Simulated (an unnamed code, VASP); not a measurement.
# Au in VASP and in the unnamed code

```
CELL_PARAMETERS angstrom
2.97250 0.00000 0.00000
-1.48625 2.57426 0.00000
0.00000 0.00000 5.12400
ATOMIC_POSITIONS crystal
Au 0.33333 0.66667 0.75000
Au 0.66667 0.33333 0.25000
```

Change from the starting cell: strain +0.025 along x and y, +0.050 along z, atoms carried along.

Alike in both runs: task single point; functional PBEsol; k mesh 18 × 18 × 10; occupations gaussian, width 0.15 eV; no spin polarisation.

|  | VASP | unnamed code |
| --- | --- | --- |
| version | VASP 6.6.1 | unnamed code |
| potentials or method | VASP PAW PBE potentials, release 64 (Au) | scalar-relativistic, plane waves, PAW |
| plane-wave cutoff (eV) | 520 | 420 |
| valence electrons in the cell | 22 | 38 |

VASP gave:

```
gap on the k mesh at the Fermi level (eV)                     : none
pressure (GPa)                                                : -16.0
traceless stress, the component that is largest in VASP (GPa) : 0.33
```

Q: Which values does the unnamed code return?

A: gap on the k mesh at the Fermi level (eV): none; pressure (GPa): -15.8; traceless stress, the component that is largest in VASP (GPa): 0.34.

VASP's potentials were made for PBE, not for PBEsol. A gap of «none» marks a metal or a gap that the smearing closes. VASP's potentials hold 22 valence electrons a cell and the unnamed code's 38, so a difference there can come from the potentials and not from the codes.

Neither program's run includes spin-orbit coupling.

Time and hardware:

- unnamed code: 7.7 s of wall time on 1 thread of an Arm Neoverse V1, started by `dft run input.yaml --threads 1 --pin off --max-ram 2560MiB --backend cpu --events-out ev --progress --plain --runs-dir out`.

Each time is that of a single run on a host shared with other jobs, which can slow it. A time includes anything else that the run computed. The unnamed code was a development build.
